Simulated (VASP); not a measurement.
# LaAgS2 (P4/mmm) in VASP: further runs

LaAgS2 is run at these levels: PBE, HSE06; tasks: single point.

All numbers are computed with VASP 6.6.1; they aren't measurements. Logs are shortened: lines on timing, memory, paths and dates and some standing lists are left out, and cuts for length are marked.

### Step 1. The cell of the first run

The structure is tetragonal, space group P4/mmm (No. 123). Conventional cell: a = 4.034 Å, b = 4.034 Å, c = 5.684 Å, α = 90.00°, β = 90.00°, γ = 90.00°. Ag (site symmetry 4/mmm) has 6 S at 2.84 to 2.85 Å within 3.7 Å. S (site symmetry 4/mmm) has 2 Ag at 2.84 Å and 4 La at 2.85 Å within 3.7 Å. Within 3.7 Å of S (site symmetry 4/mmm) lie 2 La at 2.84 Å and 4 Ag at 2.85 Å. Within 3.7 Å of La (site symmetry 4/mmm) lie 6 S at 2.84 to 2.85 Å.

### Step 2. Single point, PBE (epitaxial xy strain -2.3%)

INCAR reads:

```
  PREC = Accurate
  ENCUT = 630
  EDIFF = 1E-6
  ISMEAR = -1
  SIGMA = 0.02
  LREAL = False
  LASPH = True
  NELM = 200
  ALGO = Normal
  ISIF = 2
  LWAVE = False
  LCHARG = False
  GGA = PE
  NBANDS = 29
  GGA_COMPAT = False
  LMAXMIX = 6
```

KPOINTS reads:

```
regular mesh
0
Gamma
  6 6 6
```

POSCAR reads:

```
LaAgS2
1.0
    4.0342051854      0.0000000000      0.0000000000
    0.0000000000      4.0342051854      0.0000000000
    0.0000000000      0.0000000000      5.6839624189
Ag S La
1 2 1
Direct
    0.0000000000      0.0000000000      0.0000000000
    0.0000000000      0.0000000000      0.5000000000
    0.5000000000      0.5000000000      0.0000000000
    0.5000000000      0.5000000000      0.5000000000
```

Potentials or basis: VASP PAW PBE potentials, release 64 (Ag_sv_GW, S, La).

On the command line:

```bash
$ cat potpaw_PBE.64/Ag_sv_GW/POTCAR potpaw_PBE.64/S/POTCAR potpaw_PBE.64/La/POTCAR > POTCAR
$ mpirun -np 1 vasp_std > vasp.out
```

OUTCAR:

```text
PREC = Accurate
   ENCUT = 630
   EDIFF = 1E-6
   ISMEAR = -1
   LREAL = False
   LASPH = True
   NELM = 200
   ISIF = 2
   GGA = PE

 ion  position               nearest neighbor table
   1  0.000  0.000  0.000-
   2  0.000  0.000  0.500-   4 2.85   4 2.85   4 2.85   4 2.85
   3  0.500  0.500  0.000-   4 2.84   4 2.84
   4  0.500  0.500  0.500-   3 2.84   3 2.84   2 2.85   2 2.85   2 2.85   2 2.85

  LATTYP: Found a simple tetragonal cell.
 ALAT       =     4.0342051854
 C/A-ratio  =     1.4089423214

  Lattice vectors:

 A1 = (   4.0342051854,   0.0000000000,   0.0000000000)
 A2 = (   0.0000000000,   4.0342051854,   0.0000000000)
 A3 = (   0.0000000000,   0.0000000000,   5.6839624189)

Analysis of symmetry for initial positions (statically):
=====================================================================
 Subroutine PRICEL returns:
 Original cell was already a primitive cell.

 Routine SETGRP: Setting up the symmetry group for a
 simple tetragonal supercell.

 Subroutine GETGRP returns: Found 16 space group operations
 (whereof 16 operations were pure point group operations)
 out of a pool of 16 trial point group operations.

The static configuration has the point symmetry D_4h.

Analysis of symmetry for dynamics (positions and initial velocities):
=====================================================================
 Subroutine PRICEL returns:
 Original cell was already a primitive cell.

 Routine SETGRP: Setting up the symmetry group for a
 simple tetragonal supercell.

 Subroutine GETGRP returns: Found 16 space group operations
 (whereof 16 operations were pure point group operations)
 out of a pool of 16 trial point group operations.

The dynamic configuration has the point symmetry D_4h.

 Subroutine INISYM returns: Found 16 space group operations
 (whereof 16 operations are pure point group operations),
 and found     1 'primitive' translations

----------------------------------------------------------------------------------------

                                     Primitive cell

  volume of cell :      92.5054

  direct lattice vectors                    reciprocal lattice vectors
     4.034205185  0.000000000  0.000000000     0.247880302  0.000000000  0.000000000
     0.000000000  4.034205185  0.000000000     0.000000000  0.247880302  0.000000000
     0.000000000  0.000000000  5.683962419     0.000000000  0.000000000  0.175933605

  length of vectors
     4.034205185  4.034205185  5.683962419     0.247880302  0.247880302  0.175933605

  position of ions in fractional coordinates (direct lattice)
     0.000000000  0.000000000  0.000000000
     0.000000000  0.000000000  0.500000000
     0.500000000  0.500000000  0.000000000
     0.500000000  0.500000000  0.500000000

  ion indices of the primitive-cell ions
   primitive index   ion index
                 1           1
                 2           2
                 3           3
                 4           4

----------------------------------------------------------------------------------------

 KPOINTS: regular mesh

Automatic generation of k-mesh.
 Grid dimensions read from file:
 generate k-points for:    6    6    6

 Generating k-lattice:

  Cartesian coordinates                     Fractional coordinates (reciprocal lattice)
     0.041313384  0.000000000  0.000000000     0.166666667  0.000000000  0.000000000
     0.000000000  0.041313384  0.000000000     0.000000000  0.166666667  0.000000000
     0.000000000  0.000000000  0.029322268     0.000000000  0.000000000  0.166666667

  Length of vectors
     0.041313384  0.041313384  0.029322268

  Shift w.r.t. Gamma in fractional coordinates (k-lattice)
     0.000000000  0.000000000  0.000000000

 Subroutine IBZKPT returns following result:
 ===========================================

 Found     40 irreducible k-points:

 Following reciprocal coordinates:
            Coordinates               Weight
  0.000000  0.000000  0.000000      1.000000
  0.166667  0.000000  0.000000      4.000000
  0.333333  0.000000  0.000000      4.000000
  0.500000  0.000000  0.000000      2.000000
  0.166667  0.166667  0.000000      4.000000
  0.333333  0.166667  0.000000      8.000000
[... 16 lines left out ...]
  0.333333  0.000000  0.333333      8.000000
  0.500000  0.000000  0.333333      4.000000
 [... further k-points ...]
   k-points           NKPTS =     40   k-points in BZ     NKDIM =     40   number of bands    NBANDS=     29
   number of dos      NEDOS =    301   number of ions     NIONS =      4
   total plane-waves  NPLWV =  62208
   dimension x,y,z NGX =    36 NGY =   36 NGZ =   48
   dimension x,y,z NGXF=    72 NGYF=   72 NGZF=   96
   ions per type =               1   2   1
   NGX,Y,Z   is equivalent  to a cutoff of  14.84, 14.84, 14.04 a.u.
   NGXF,Y,Z  is equivalent  to a cutoff of  29.67, 29.67, 28.08 a.u.
 SYSTEM =  unknown system
   PREC   = accura    normal or accurate (medium, high low for compatibility)
   ISTART =      0    job   : 0-new  1-cont  2-samecut
   ICHARG =      2    charge: 1-file 2-atom 10-const
   ISPIN  =      1    spin polarized calculation?
   LNONCOLLINEAR =      F non collinear calculations
   LSORBIT =      F    spin-orbit coupling
   LASPH  =      T    aspherical Exc in radial PAW
   ENCUT  =  630.0 eV  46.30 Ry    6.80 a.u.   8.26  8.26 11.63*2*pi/ulx,y,z
   NELM   =    200;   NELMIN=  2; NELMDL= -5     # of ELM steps
   EDIFF  = 0.1E-05   stopping-criterion for ELM
   LREAL  =      F    real-space projection
   EDIFFG = 0.1E-04   stopping-criterion for IOM
   NSW    =      0    number of steps for IOM
   IBRION =     -1    ionic relax: 0-MD 1-quasi-New 2-CG
   NFREE  =      0    steps in history (QN), initial steepest desc. (CG)
   ISIF   =      2    stress and relaxation
   ISYM   =      2    0-nonsym 1-usesym 2-fastsym
   POTIM  = 0.5000    time-step for ionic-motion
   TEBEG  =    0.0;   TEEND  =   0.0 temperature during run
   PSTRESS=    0.0 pullay stress
   NELECT =      42.0000    total number of electrons
   NUPDOWN=      -1.0000    fix difference up-down
   EMIN   =  10.00;   EMAX   =-10.00  energy-range for DOS
   EFERMI =   0.00;   METHOD = LEGACY
   ISMEAR =    -1;   SIGMA  =   0.02  broadening in eV -4-tet -1-fermi 0-gaus
   EFERMI_NEDOS =   21; number of points for ismear=-14 and -15
   IALGO  =     38    algorithm
   IMIX   =      4    mixing-type and parameters
     AMIX     =   0.40;   BMIX     =  1.00
     AMIX_MAG =   1.60;   BMIX_MAG =  1.00
  volume/ion in A,a.u.               =      23.13       156.06
  Fermi-wavevector in a.u.,A,eV,Ry     =   1.258256  2.377758 21.540841  1.583207
  Thomas-Fermi vector in A             =   2.391874
   LORBIT       =      0    0 simple, 1 ext, 2 COOP (PROOUT), +10 PAW based schemes
   GGA     = PE    functional components
   LHFCALC =     F    Hartree Fock is set to
   AEXX    =    0.0000 exact exchange contribution
   IVDW    =     0    specifies the selected vdW correction
   LEPSILON=     F    determine dielectric tensor
   LRPA    =     F    only Hartree local field effects (RPA)
 non-spin polarized calculation
  energy-cutoff  :      630.00
  volume of cell :       92.51
 maximum number of plane-waves:      3352
 NGX is ok and might be reduce to    36

 number of electron      41.9999989 magnetization

 Free energy of the ion-electron system (eV)
  ---------------------------------------------------
  ext. energy  EPLUGINS =         0.00000000
  ---------------------------------------------------
  free energy    TOTEN  =       -18.88605236 eV

  energy without entropy =      -18.88538614  energy(sigma->0) =      -18.88571925

 E-fermi :   6.4739     XC(G=0): -10.1044

 val. band max:        6.4309666177   @ k =   0.5000   0.0000   0.3333
 cond. band min:       6.5246936766   @ k =   0.5000   0.0000   0.1667
 fundamental gap:      0.0937270589
 Fermi energy:         6.4739402979

 k-point     1 :       0.0000    0.0000    0.0000
  band No.  band energies     occupation
      1     -84.4372      2.00000
      2     -47.9742      2.00000
      3     -47.9221      2.00000
      4     -47.9221      2.00000
      5     -26.1359      2.00000
      6      -9.9464      2.00000
[... 21 lines left out ...]
     28       9.2173      0.00000
     29       9.2173      0.00000

 k-point     2 :       0.1667    0.0000    0.0000
  band No.  band energies     occupation
      1     -84.4372      2.00000
      2     -47.9742      2.00000
      3     -47.9223      2.00000
      4     -47.9221      2.00000
      5     -26.1267      2.00000
      6     -10.1338      2.00000
[... 21 lines left out ...]
     28       9.1215      0.00000
     29       9.3124      0.00000

 k-point     3 :       0.3333    0.0000    0.0000
  band No.  band energies     occupation
      1     -84.4371      2.00000
      2     -47.9742      2.00000
      3     -47.9228      2.00000
      4     -47.9220      2.00000
      5     -26.1083      2.00000
      6     -10.5771      2.00000
[... 21 lines left out ...]
     28       9.1140      0.00000
     29       9.4686      0.00000

 k-point     4 :       0.5000    0.0000    0.0000
  band No.  band energies     occupation
      1     -84.4371      2.00000
      2     -47.9742      2.00000
      3     -47.9230      2.00000
      4     -47.9220      2.00000
      5     -26.0990      2.00000
      6     -10.7659      2.00000
[... 21 lines left out ...]
     28       9.1962      0.00000
     29       9.3838      0.00000

 k-point     5 :       0.1667    0.1667    0.0000
  band No.  band energies     occupation
      1     -84.4371      2.00000
      2     -47.9742      2.00000
      3     -47.9223      2.00000
      4     -47.9223      2.00000
      5     -26.1178      2.00000
      6     -10.1771      2.00000
[... 21 lines left out ...]
     28       9.1020      0.00000
     29       9.1949      0.00000
[... 510 lines left out ...]
     28       8.8842      0.00000
     29       9.0631      0.00000

 k-point    22 :       0.1667    0.0000    0.3333
  band No.  band energies     occupation
      1     -84.4371      2.00000
      2     -47.9742      2.00000
      3     -47.9223      2.00000
      4     -47.9221      2.00000
      5     -26.1259      2.00000
      6     -10.1306      2.00000
[... 21 lines left out ...]
     28       8.9575      0.00000
     29       9.1352      0.00000

 k-point    23 :       0.3333    0.0000    0.3333
  band No.  band energies     occupation
      1     -84.4371      2.00000
      2     -47.9742      2.00000
      3     -47.9228      2.00000
      4     -47.9220      2.00000
      5     -26.1075      2.00000
      6     -10.5712      2.00000
[... 21 lines left out ...]
     28       8.9300      0.00000
     29       9.5750      0.00000

 k-point    24 :       0.5000    0.0000    0.3333
  band No.  band energies     occupation
      1     -84.4371      2.00000
      2     -47.9742      2.00000
      3     -47.9230      2.00000
      4     -47.9220      2.00000
      5     -26.0982      2.00000
      6     -10.7594      2.00000
[... 21 lines left out ...]
     28       8.9447      0.00000
     29       9.8588      0.00000

 [... further k-points ...]

------------------------ aborting loop because EDIFF is reached ----------------------------------------

  FORCE on cell =-STRESS in cart. coord.  units (eV):
  Direction    XX          YY          ZZ          XY          YZ          ZX
  --------------------------------------------------------------------------------------
  -------------------------------------------------------------------------------------
  Total        1.8898397      1.8898397      0.1047382      0.0000000      0.0000000      0.0000000
  in kB       32.7316872     32.7316872      1.8140463      0.0000000      0.0000000      0.0000000
  external PRESSURE =      22.4258069 kB  Pullay stress =       0.0000000 kB

 VOLUME and BASIS-vectors are now :
 -----------------------------------------------------------------------------
  energy-cutoff  :      630.00
  volume of cell :       92.51
      direct lattice vectors                 reciprocal lattice vectors
     4.034205185  0.000000000  0.000000000     0.247880302  0.000000000  0.000000000
     0.000000000  4.034205185  0.000000000     0.000000000  0.247880302  0.000000000
     0.000000000  0.000000000  5.683962419     0.000000000  0.000000000  0.175933605

 POSITION                                       TOTAL-FORCE (eV/Angst)
 -----------------------------------------------------------------------------------
      0.00000      0.00000      0.00000         0.000000      0.000000      0.000000
      0.00000      0.00000      2.84198         0.000000      0.000000      0.000000
      2.01710      2.01710      0.00000         0.000000      0.000000      0.000000
      2.01710      2.01710      2.84198         0.000000      0.000000      0.000000
 -----------------------------------------------------------------------------------
    total drift:                                0.000000      0.000000     -0.000000

  FREE ENERGIE OF THE ION-ELECTRON SYSTEM (eV)
  ---------------------------------------------------
  free  energy   TOTEN  =       -18.8860523576 eV

  energy  without entropy=      -18.8853861365  energy(sigma->0) =      -18.88571925
```

It took 6.1 min on 1 thread of Intel Xeon Platinum 8259CL at 2.50GHz (Skylake/Cascade Lake), shared host; peak memory 0.38 GiB.

Results:

```
Free energy            : -18.8861 eV
Pressure               : 2.2 GPa
Band gap on the k mesh : zero (bands 21 and 22 overlap by 0.65 eV)
```

Levels at points of the mesh, in eV from the Fermi level:
| k point | band 19 | band 20 | band 21 | band 22 | band 23 | band 24 |
| --- | --- | --- | --- | --- | --- | --- |
| (0.00, 0.00, 0.00) | -1.66 | -1.66 | -1.55 | -0.50 | 0.78 | 2.17 |
| (0.50, 0.00, 0.00) | -2.49 | -1.27 | 0.10 | 1.92 | 2.18 | 2.27 |
| (0.50, 0.50, 0.00) | -2.29 | -2.29 | -1.49 | 1.05 | 1.10 | 1.10 |
| (0.00, 0.00, 0.50) | -2.08 | -2.01 | -2.01 | -0.54 | 2.16 | 2.34 |
| (0.50, 0.00, 0.50) | -2.40 | -0.14 | -0.08 | 1.81 | 1.90 | 2.00 |
| (0.50, 0.50, 0.50) | -2.23 | -2.23 | -2.10 | 2.21 | 2.21 | 2.35 |

Caveat: the cell differs from its parent crystal (epitaxial xy strain -2.3%); spin-orbit coupling is left out, which moves the levels of the heavy elements.

### Step 3. Single point, HSE06 (biaxial xy strain +2.8%)

POSCAR reads:

```
LaAgS2
1.0
    4.2464883002      0.0000000000      0.0000000000
    0.0000000000      4.2464883002      0.0000000000
    0.0000000000      0.0000000000      5.6048983260
Ag S La
1 2 1
Direct
    0.0000000000      0.0000000000      0.0000000000
    0.0000000000      0.0000000000      0.5000000000
    0.5000000000      0.5000000000      0.0000000000
    0.5000000000      0.5000000000      0.5000000000
```

INCAR.step1 reads:

```
ALGO = Normal ; EDIFF = 1E-5
ENCUT = 520 ; GGA = PE
ISIF = 2 ; ISMEAR = -1
KPAR = 2 ; LASPH = T
LCHARG = F ; LREAL = F
LWAVE = T ; NBANDS = 25
NELM = 80 ; PREC = Accurate
SIGMA = 0.02
```

INCAR.step2 reads:

```
ALGO = Normal ; EDIFF = 1E-6
ENCUT = 520 ; GGA = PE
HFSCREEN = 0.2079 ; ISIF = 2
ISMEAR = -1 ; ISTART = 1
KPAR = 2 ; LASPH = T
LCHARG = F ; LHFCALC = T
LREAL = F ; LWAVE = F
NBANDS = 25 ; NELM = 80
PREC = Accurate ; PRECFOCK = Normal
SIGMA = 0.02
```

KPOINTS reads:

```
k-points
0
Gamma
  4 4 4
```

Potentials or basis: VASP PAW PBE potentials, release 64 (Ag, S, La).

On the command line:

```bash
$ cat potpaw_PBE.64/Ag/POTCAR potpaw_PBE.64/S/POTCAR potpaw_PBE.64/La/POTCAR > POTCAR
$ cp INCAR.step1 INCAR
$ mpirun -np 2 vasp_std > vasp.out
$ cp INCAR.step2 INCAR
$ mpirun -np 2 vasp_std > vasp.out
```

Wall time 51 min (2 MPI ranks of AMD EPYC 7R43 (Zen 3), shared host); peak memory 0.35 GiB.

Results (log left out):

| Item | Value |
| --- | --- |
| Free energy | -24.0163 eV |
| Pressure | -3.1 GPa |
| Band gap on the k mesh | 0.61 eV (least direct gap 2.03 eV) |

Stress tensor (GPa, compression positive):
```
-3.45  0.00  0.00
 0.00 -3.45  0.00
 0.00  0.00 -2.24
```

Levels at points of the mesh, in eV from the valence-band top:
| k point | band 15 | band 16 | band 17 | band 18 | band 19 | band 20 |
| --- | --- | --- | --- | --- | --- | --- |
| (0.00, 0.00, 0.00) | -1.48 | -1.48 | -1.41 | 0.62 | 1.63 | 3.06 |
| (0.50, 0.00, 0.00) | -2.58 | -1.35 | -0.22 | 3.45 | 3.66 | 3.90 |
| (0.50, 0.50, 0.00) | -2.23 | -2.23 | -1.45 | 2.00 | 2.00 | 2.26 |
| (0.00, 0.00, 0.50) | -2.22 | -1.97 | -1.97 | 0.61 | 3.05 | 4.22 |
| (0.50, 0.00, 0.50) | -2.91 | -0.52 | 0.00 | 3.29 | 3.73 | 4.01 |
| (0.50, 0.50, 0.50) | -2.49 | -2.49 | -2.11 | 3.76 | 4.30 | 4.30 |

Caveat: the cell differs from its parent crystal (biaxial xy strain +2.8%); the cell stands under tension; the PAW data sets were made with another functional, which shifts forces and pressure a little; spin-orbit coupling is left out, which moves the levels of the heavy elements. A k mesh can miss the band edges.

The gap in the log of VASP goes by the Fermi energy; the results here count the filled bands.